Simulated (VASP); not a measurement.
# SiB4 (Im-3m) in VASP: single point with PBE

Aim: the single point of SiB4 with PBE.

Program: VASP 6.6.1. These are calculated values, not measurements. Logs are shortened: lines on timing, memory, paths and dates and some standing lists are left out, and cuts for length are marked.

## (1) The cell of the first run

It takes space group Im-3m (No. 229, cubic). The conventional cell has a = 4.543 Å, b = 4.543 Å, c = 4.543 Å, α = 90.00°, β = 90.00°, γ = 90.00°. Si (site symmetry m-3m) has 8 B at 1.97 Å within 2.6 Å. Within 2.6 Å of B (site symmetry -3m) lie 2 Si at 1.97 Å and 6 B at 2.27 Å.

The cell was generated, and may not be a known phase.

## (2) Single point, PBE

INCAR

```
PREC     = Accurate       # precision mode
ENCUT    = 500            # plane-wave cutoff, eV
EDIFF    = 1E-6           # SCF threshold, eV
ISMEAR   = 0              # smearing method
SIGMA    = 0.1            # smearing width, eV
LREAL    = False          # projectors in reciprocal space
LASPH    = True           # aspherical terms in the spheres
NELM     = 120            # most SCF steps
ALGO     = Normal         # electronic algorithm
ISIF     = 2              # what is computed and relaxed
LWAVE    = False          # write WAVECAR
LCHARG   = False          # write CHGCAR
GGA      = PE             # functional
NBANDS   = 16             # bands
GGA_COMPAT= False
```

KPOINTS

```
regular mesh
0
Gamma
  6 6 6
```

POSCAR

```
SiB4
1.0
   -2.2714612602      2.2714612602      2.2714612602
    2.2714612602     -2.2714612602      2.2714612602
    2.2714612602      2.2714612602     -2.2714612602
Si B
1 4
Direct
    0.0000000000      0.0000000000      0.0000000000
    0.0000000000      0.0000000000      0.5000005730
    0.5000005730      0.0000000000      0.0000000000
    0.0000000000      0.5000005730      0.0000000000
    0.4999994270      0.4999994270      0.4999994270
```

Potentials or basis: VASP PAW PBE potentials, release 64 (Si, B).

On the command line:

```sh
cat potpaw_PBE.64/Si/POTCAR potpaw_PBE.64/B/POTCAR > POTCAR
mpirun -np 1 vasp_std > vasp.out
```

OUTCAR:

```text
PREC = Accurate
   ENCUT = 500
   EDIFF = 1E-6
   ISMEAR = 0
   LREAL = False
   LASPH = True
   NELM = 120
   ISIF = 2
   GGA = PE

 ion  position               nearest neighbor table
   1  0.000  0.000  0.000-   2 1.97   3 1.97   4 1.97   5 1.97   4 1.97   2 1.97   3 1.97   5 1.97

   2  0.000  0.000  0.500-   1 1.97   1 1.97
   3  0.500  0.000  0.000-   1 1.97   1 1.97
   4  0.000  0.500  0.000-   1 1.97   1 1.97
   5  0.500  0.500  0.500-   1 1.97   1 1.97

  LATTYP: Found a body centered cubic cell.
 ALAT       =     4.5429225204

  Lattice vectors:

 A1 = (  -2.2714612602,   2.2714612602,   2.2714612602)
 A2 = (   2.2714612602,  -2.2714612602,   2.2714612602)
 A3 = (   2.2714612602,   2.2714612602,  -2.2714612602)

Analysis of symmetry for initial positions (statically):
=====================================================================
 Subroutine PRICEL returns:
 Original cell was already a primitive cell.

 Routine SETGRP: Setting up the symmetry group for a
 body centered cubic supercell.

 Subroutine GETGRP returns: Found 48 space group operations
 (whereof 48 operations were pure point group operations)
 out of a pool of 48 trial point group operations.

The static configuration has the point symmetry O_h .

Analysis of symmetry for dynamics (positions and initial velocities):
=====================================================================
 Subroutine PRICEL returns:
 Original cell was already a primitive cell.

 Routine SETGRP: Setting up the symmetry group for a
 body centered cubic supercell.

 Subroutine GETGRP returns: Found 48 space group operations
 (whereof 48 operations were pure point group operations)
 out of a pool of 48 trial point group operations.

The dynamic configuration has the point symmetry O_h .

 Subroutine INISYM returns: Found 48 space group operations
 (whereof 48 operations are pure point group operations),
 and found     1 'primitive' translations

----------------------------------------------------------------------------------------

                                     Primitive cell

  volume of cell :      46.8787

  direct lattice vectors                    reciprocal lattice vectors
    -2.271461260  2.271461260  2.271461260     0.000000000  0.220122618  0.220122618
     2.271461260 -2.271461260  2.271461260     0.220122618  0.000000000  0.220122618
     2.271461260  2.271461260 -2.271461260     0.220122618  0.220122618  0.000000000

  length of vectors
     3.934286310  3.934286310  3.934286310     0.311300392  0.311300392  0.311300392

  position of ions in fractional coordinates (direct lattice)
     0.000000000  0.000000000  0.000000000
     0.000000000  0.000000000  0.500000573
     0.500000573  0.000000000  0.000000000
     0.000000000  0.500000573  0.000000000
     0.499999427  0.499999427  0.499999427

  ion indices of the primitive-cell ions
   primitive index   ion index
                 1           1
                 2           2
                 3           3
                 4           4
                 5           5

----------------------------------------------------------------------------------------

 KPOINTS: regular mesh

Automatic generation of k-mesh.
 Grid dimensions read from file:
 generate k-points for:    6    6    6

 Generating k-lattice:

  Cartesian coordinates                     Fractional coordinates (reciprocal lattice)
     0.000000000  0.036687103  0.036687103     0.166666667  0.000000000  0.000000000
     0.036687103  0.000000000  0.036687103     0.000000000  0.166666667  0.000000000
     0.036687103  0.036687103  0.000000000     0.000000000  0.000000000  0.166666667

  Length of vectors
     0.051883399  0.051883399  0.051883399

  Shift w.r.t. Gamma in fractional coordinates (k-lattice)
     0.000000000  0.000000000  0.000000000

 Subroutine IBZKPT returns following result:
 ===========================================

 Found     16 irreducible k-points:

 Following reciprocal coordinates:
            Coordinates               Weight
  0.000000  0.000000  0.000000      1.000000
  0.166667  0.000000  0.000000     12.000000
  0.333333  0.000000  0.000000     12.000000
  0.500000  0.000000  0.000000      6.000000
  0.166667  0.166667  0.000000     24.000000
  0.333333  0.166667  0.000000     48.000000
[... 8 lines left out ...]
  0.500000  0.500000  0.333333     12.000000
  0.500000  0.500000  0.500000      1.000000
   k-points           NKPTS =     16   k-points in BZ     NKDIM =     16   number of bands    NBANDS=     16
   number of dos      NEDOS =    301   number of ions     NIONS =      5
   total plane-waves  NPLWV =  27000
   dimension x,y,z NGX =    30 NGY =   30 NGZ =   30
   dimension x,y,z NGXF=    60 NGYF=   60 NGZF=   60
   ions per type =               1   4
   NGX,Y,Z   is equivalent  to a cutoff of  12.68, 12.68, 12.68 a.u.
   NGXF,Y,Z  is equivalent  to a cutoff of  25.35, 25.35, 25.35 a.u.
 SYSTEM =  unknown system
   PREC   = accura    normal or accurate (medium, high low for compatibility)
   ISTART =      0    job   : 0-new  1-cont  2-samecut
   ICHARG =      2    charge: 1-file 2-atom 10-const
   ISPIN  =      1    spin polarized calculation?
   LNONCOLLINEAR =      F non collinear calculations
   LSORBIT =      F    spin-orbit coupling
   LASPH  =      T    aspherical Exc in radial PAW
   ENCUT  =  500.0 eV  36.75 Ry    6.06 a.u.   7.17  7.17  7.17*2*pi/ulx,y,z
   NELM   =    120;   NELMIN=  2; NELMDL= -5     # of ELM steps
   EDIFF  = 0.1E-05   stopping-criterion for ELM
   LREAL  =      F    real-space projection
   EDIFFG = 0.1E-04   stopping-criterion for IOM
   NSW    =      0    number of steps for IOM
   IBRION =     -1    ionic relax: 0-MD 1-quasi-New 2-CG
   NFREE  =      0    steps in history (QN), initial steepest desc. (CG)
   ISIF   =      2    stress and relaxation
   ISYM   =      2    0-nonsym 1-usesym 2-fastsym
   POTIM  = 0.5000    time-step for ionic-motion
   TEBEG  =    0.0;   TEEND  =   0.0 temperature during run
   PSTRESS=    0.0 pullay stress
   NELECT =      16.0000    total number of electrons
   NUPDOWN=      -1.0000    fix difference up-down
   EMIN   =  10.00;   EMAX   =-10.00  energy-range for DOS
   EFERMI =   0.00;   METHOD = LEGACY
   ISMEAR =     0;   SIGMA  =   0.10  broadening in eV -4-tet -1-fermi 0-gaus
   EFERMI_NEDOS =   21; number of points for ismear=-14 and -15
   IALGO  =     38    algorithm
   IMIX   =      4    mixing-type and parameters
     AMIX     =   0.40;   BMIX     =  1.00
     AMIX_MAG =   1.60;   BMIX_MAG =  1.00
  volume/ion in A,a.u.               =       9.38        63.27
  Fermi-wavevector in a.u.,A,eV,Ry     =   1.144079  2.161997 17.808906  1.308918
  Thomas-Fermi vector in A             =   2.280773
   LORBIT       =      0    0 simple, 1 ext, 2 COOP (PROOUT), +10 PAW based schemes
   GGA     = PE    functional components
   LHFCALC =     F    Hartree Fock is set to
   AEXX    =    0.0000 exact exchange contribution
   IVDW    =     0    specifies the selected vdW correction
   LEPSILON=     F    determine dielectric tensor
   LRPA    =     F    only Hartree local field effects (RPA)
 non-spin polarized calculation
 Gauss-broadening in eV      SIGMA  =   0.10
  energy-cutoff  :      500.00
  volume of cell :       46.88
 maximum number of plane-waves:      1205
 NGX is ok and might be reduce to    30

 number of electron      15.9999999 magnetization

 Free energy of the ion-electron system (eV)
  ---------------------------------------------------
  ext. energy  EPLUGINS =         0.00000000
  ---------------------------------------------------
  free energy    TOTEN  =       -25.19946138 eV

  energy without entropy =      -25.19443248  energy(sigma->0) =      -25.19694693

 E-fermi :   6.5024     XC(G=0): -11.2398

 val. band max:        6.4413362209   @ k =   0.3333   0.1667   0.1667
 cond. band min:       6.6290856357   @ k =   0.1667   0.0000   0.0000
 fundamental gap:      0.1877494148
 Fermi energy:         6.5024302373

 k-point     1 :       0.0000    0.0000    0.0000
  band No.  band energies     occupation
      1      -8.1670      2.00000
      2       0.6647      2.00000
      3       0.6647      2.00000
      4       0.6647      2.00000
      5       4.3070      2.00000
      6       4.3070      2.00000
[... 8 lines left out ...]
     15      13.3602      0.00000
     16      13.3602      0.00000

 k-point     2 :       0.1667    0.0000    0.0000
  band No.  band energies     occupation
      1      -7.8613      2.00000
      2      -0.5661      2.00000
      3       0.2858      2.00000
      4       0.7066      2.00000
      5       2.9684      2.00000
      6       3.0266      2.00000
[... 8 lines left out ...]
     15      13.3828      0.00000
     16      13.6188      0.00000

 k-point     3 :       0.3333    0.0000    0.0000
  band No.  band energies     occupation
      1      -6.9991      2.00000
      2      -2.7425      2.00000
      3      -0.2513      2.00000
      4       0.7438      2.00000
      5       2.0335      2.00000
      6       2.1066      2.00000
[... 8 lines left out ...]
     15      14.4867      0.00000
     16      15.4976      0.00000

 k-point     4 :       0.5000    0.0000    0.0000
  band No.  band energies     occupation
      1      -6.1750      2.00000
      2      -4.0807      2.00000
      3      -0.4622      2.00000
      4       0.7384      2.00000
      5       1.7191      2.00000
      6       1.7859      2.00000
[... 8 lines left out ...]
     15      15.4582      0.00000
     16      15.5497      0.00000
[... 172 lines left out ...]
 k-point    14 :      -0.3333    0.3333    0.3333
  band No.  band energies     occupation
      1      -5.9415      2.00000
      2      -2.1986      2.00000
      3      -1.6001      2.00000
      4      -1.6001      2.00000
      5       1.2365      2.00000
      6       3.6159      2.00000
[... 8 lines left out ...]
     15      15.1990      0.00000
     16      15.3574      0.00000

 k-point    15 :       0.5000    0.5000    0.3333
  band No.  band energies     occupation
      1      -5.2843      2.00000
      2      -2.9031      2.00000
      3      -1.8591      2.00000
      4      -1.5708      2.00000
      5       1.3658      2.00000
      6       1.9684      2.00000
[... 8 lines left out ...]
     15      14.5888      0.00000
     16      15.3882      0.00000

 k-point    16 :       0.5000    0.5000    0.5000
  band No.  band energies     occupation
      1      -4.8150      2.00000
      2      -2.1222      2.00000
      3      -2.1222      2.00000
      4      -2.1222      2.00000
      5       0.5454      2.00000
      6       0.5454      2.00000
[... 8 lines left out ...]
     15      14.7169      0.00000
     16      14.7169      0.00000

------------------------ aborting loop because EDIFF is reached ----------------------------------------

  FORCE on cell =-STRESS in cart. coord.  units (eV):
  Direction    XX          YY          ZZ          XY          YZ          ZX
  --------------------------------------------------------------------------------------
  -------------------------------------------------------------------------------------
  Total       -0.1605376     -0.1605376     -0.1605376      0.0000000      0.0000000      0.0000000
  in kB       -5.4867025     -5.4867025     -5.4867025      0.0000000      0.0000000      0.0000000
  external PRESSURE =      -5.4867025 kB  Pullay stress =       0.0000000 kB

 VOLUME and BASIS-vectors are now :
 -----------------------------------------------------------------------------
  energy-cutoff  :      500.00
  volume of cell :       46.88
      direct lattice vectors                 reciprocal lattice vectors
    -2.271461260  2.271461260  2.271461260     0.000000000  0.220122618  0.220122618
     2.271461260 -2.271461260  2.271461260     0.220122618  0.000000000  0.220122618
     2.271461260  2.271461260 -2.271461260     0.220122618  0.220122618  0.000000000

 POSITION                                       TOTAL-FORCE (eV/Angst)
 -----------------------------------------------------------------------------------
      0.00000      0.00000      0.00000        -0.000000      0.000000     -0.000000
      1.13573      1.13573     -1.13573         0.000000     -0.000000     -0.000000
     -1.13573      1.13573      1.13573        -0.000000     -0.000000      0.000000
      1.13573     -1.13573      1.13573        -0.000000      0.000000     -0.000000
      1.13573      1.13573      1.13573        -0.000000      0.000000     -0.000000
 -----------------------------------------------------------------------------------
    total drift:                                0.000000      0.000000      0.000000

  FREE ENERGIE OF THE ION-ELECTRON SYSTEM (eV)
  ---------------------------------------------------
  free  energy   TOTEN  =       -25.1994613850 eV

  energy  without entropy=      -25.1944324826  energy(sigma->0) =      -25.19694693
```

Run time: 16 s. Hardware: 1 thread of Intel Xeon 8481C, shared host; peak memory 0.16 GiB.

Results:

```
Free energy            : -25.1995 eV
Pressure               : -0.5 GPa
Band gap on the k mesh : zero (bands 8 and 9 overlap by 2.90 eV)
```

Levels at points of the mesh, in eV from the Fermi level:
```
           k point  band 6  band 7  band 8  band 9  band 10  band 11
(0.00, 0.00, 0.00)   -2.20   -2.20   -1.76   -1.76    -1.76     1.19
(0.50, 0.00, 0.00)   -4.72   -0.35    0.68    1.47     1.53     2.96
(0.50, 0.50, 0.50)   -5.96   -0.44   -0.44   -0.44     5.28     7.86
```

The gap in the log of VASP goes by the Fermi energy; the results here count the filled bands.